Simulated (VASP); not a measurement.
A run of VASP 6.6.1 is set up as follows.

Contents of INCAR:

```
PREC = Accurate ; ENCUT = 520
EDIFF = 1E-7 ; ISMEAR = -1
SIGMA = 0.1 ; LREAL = False
LASPH = True ; NELM = 100
ALGO = Normal ; ISIF = 2
LWAVE = False ; LCHARG = True
GGA = PS ; LELF = True
LVHAR = True ; NBANDS = 12
```

KPOINTS

```
regular mesh
0
Gamma
  15 15 15
```

POSCAR

```
Cr
1.0
    2.3957865989      0.0000000000      0.0000000000
    0.0000000000      2.3957865989      0.0000000000
    0.0000000000      0.0000000000      2.3957865989
Cr
1
Direct
    0.0000000000      0.0000000000      0.0000000000
```

Potentials or basis: VASP PAW PBE potentials, release 64 (Cr_pv).

Command:

```bash
$ cat potpaw_PBE.64/Cr_pv/POTCAR > POTCAR
$ mpirun -np 1 vasp_std > vasp.out
```

(1) Estimate the pressure.

(2) What does it give for the band gap on the k mesh?

## Answers

(1) -18.4 GPa.

(2) zero (band 6 reaches 9.51 eV, above the bottom of band 7 at 7.96 eV).

Caveat: the PAW data sets were made with another functional, which shifts forces and pressure a little; the run has no spin polarisation.

The PBEsol single point behind this needed 7.6 s of wall time on one MPI rank of Intel Xeon 6975P-C. The host was shared with other jobs.
